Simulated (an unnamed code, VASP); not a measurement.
One calculation of C, two programs

```
C
1.0
     0.00000    1.76572    1.76572
     1.76572    0.00000    1.76572
     1.76572    1.76572    0.00000
C
2
Direct
  0.00000 0.00000 0.00000
  0.25000 0.25000 0.25000
```

Alike in both runs: functional LDA; k mesh 12 × 12 × 12; occupations gaussian, width 0.02 eV; no spin polarisation.

The unnamed code relaxed the structure, and its values are those at the end. VASP's run is a single point on that final structure, the one shown.

|  | VASP | unnamed code |
| --- | --- | --- |
| version | VASP 6.6.1 | unnamed code |
| potentials or method | VASP PAW LDA potentials, release 64 (C_h) | scalar-relativistic, plane waves, PAW |
| plane-wave cutoff (eV) | 1300 | 420 |
| valence electrons in the cell | 8 | 8 |

The unnamed code gave:

| Item | Value |
| --- | --- |
| gap on the k mesh at the Fermi level (eV) | 4.20 |
| least direct gap on the mesh (eV) | 5.62 |
| pressure (GPa) | 0.0 |

Task: Estimate VASP's values.

Result: gap on the k mesh at the Fermi level (eV): 4.20; least direct gap on the mesh (eV): 5.63; pressure (GPa): 1.0.

The unnamed code warns that its potentials were made for another functional, while VASP's fit it. LDA's correlation is that of Perdew and Zunger in VASP and of Perdew and Wang (1992) in the unnamed code.

Cost of the runs:

|  | unnamed code | VASP |
| --- | --- | --- |
| wall time | 0.56 s | not given |
| run on | 4 threads | 1 core |
| processor | Intel Xeon 6975P-C (Granite Rapids) | AMD EPYC 7571 |
| launch command | `dft run input.yaml --threads 4 --pin off --max-ram 10240MiB --backend cpu --events-out ev --progress --plain --runs-dir out` | `mpirun -np 1 vasp_std > vasp.out` |

Each time is that of a single run on a shared host, so it is rough. The unnamed code's time covers its whole relaxation, of 4 steps. The unnamed code was a development build.
